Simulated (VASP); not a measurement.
Here is a VASP 6.6.1 calculation.

File INCAR:

```
SYSTEM = Lu
PREC = Accurate
ENCUT = 520
EDIFF = 1E-6
ISMEAR = -1
SIGMA = 0.05
LREAL = .FALSE.
LASPH = .TRUE.
NELM = 80
ALGO = Normal
ISIF = 2
LWAVE = .FALSE.
LCHARG = .FALSE.
GGA = PE
NBANDS = 18
```

File KPOINTS:

```
regular mesh
0
G
  15 15 15
  0 0 0
```

Contents of POSCAR:

```
Lu
1.0
    0.0000000000      2.4205408283      2.4205408283
    2.4205408283      0.0000000000      2.4205408283
    2.4205408283      2.4205408283      0.0000000000
Lu
1
Direct
    0.0000000000      0.0000000000      0.0000000000
```

Potentials or basis: VASP PAW PBE potentials, release 64 (Lu).

Command:

```console
$ cat potpaw_PBE.64/Lu/POTCAR > POTCAR
$ mpirun -np 1 vasp_std > vasp.out
```

Q: Estimate the band gap on the k mesh.

A: Zero (an odd number of electrons rules out a gap without spin polarisation).

Q: Predict the pressure.

A: 1.1 GPa.

Caveat: spin-orbit coupling is left out, which moves the levels of the heavy elements.

Cost: the PBE single point behind this needed 37 s of wall time on one MPI rank of AMD EPYC 9R45 (Zen 5). The host was shared, so the time is rough.
